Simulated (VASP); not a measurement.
Here is a VASP 6.6.1 calculation.

File INCAR:

```
SYSTEM = Ni
ALGO     = Normal         ! electronic algorithm
EDIFF    = 1E-6           ! SCF threshold, eV
ENCUT    = 520            ! plane-wave cutoff, eV
GGA      = RE             ! functional
ISIF     = 2              ! what is computed and relaxed
ISMEAR   = -1             ! smearing method
LASPH    = .TRUE.         ! aspherical terms in the spheres
LCHARG   = .FALSE.        ! write CHGCAR
LREAL    = .FALSE.        ! projectors in reciprocal space
LWAVE    = .FALSE.        ! write WAVECAR
NBANDS   = 11             ! bands
NELM     = 60             ! most SCF steps
PREC     = Accurate       ! precision mode
SIGMA    = 0.1            ! smearing width, eV
```

KPOINTS

```
k-points
0
G
  22 22 22
  0 0 0
```

File POSCAR:

```
Ni
1.0
    2.3446992932      0.0000000000      0.0000000000
    0.0000000000      2.3446992932      0.0000000000
    0.0000000000      0.0000000000      2.3446992932
Ni
1
Direct
    0.0000000000      0.0000000000      0.0000000000
```

Potentials or basis: VASP PAW PBE potentials, release 64 (Ni).

The run is started by

```bash
$ cat potpaw_PBE.64/Ni/POTCAR > POTCAR
$ mpirun -np 1 vasp_std > vasp.out
```

Problem. Predict the band gap on the k mesh.

Solution. Zero (band 5 reaches 8.00 eV, above the bottom of band 6 at 6.80 eV).

Problem. What does it give for the pressure?

Solution. 0.0 GPa.

Caveat: the PAW data sets were made with another functional, which shifts forces and pressure a little; the run has no spin polarisation. Spin polarisation is off, so any magnetic state and its effect on volume and gap are missing.

Run time: the revPBE single point behind this took 29 s (wall time) on one MPI rank of Intel Xeon Platinum 8259CL (Skylake/Cascade Lake). The host was shared with other jobs, which can slow a run.
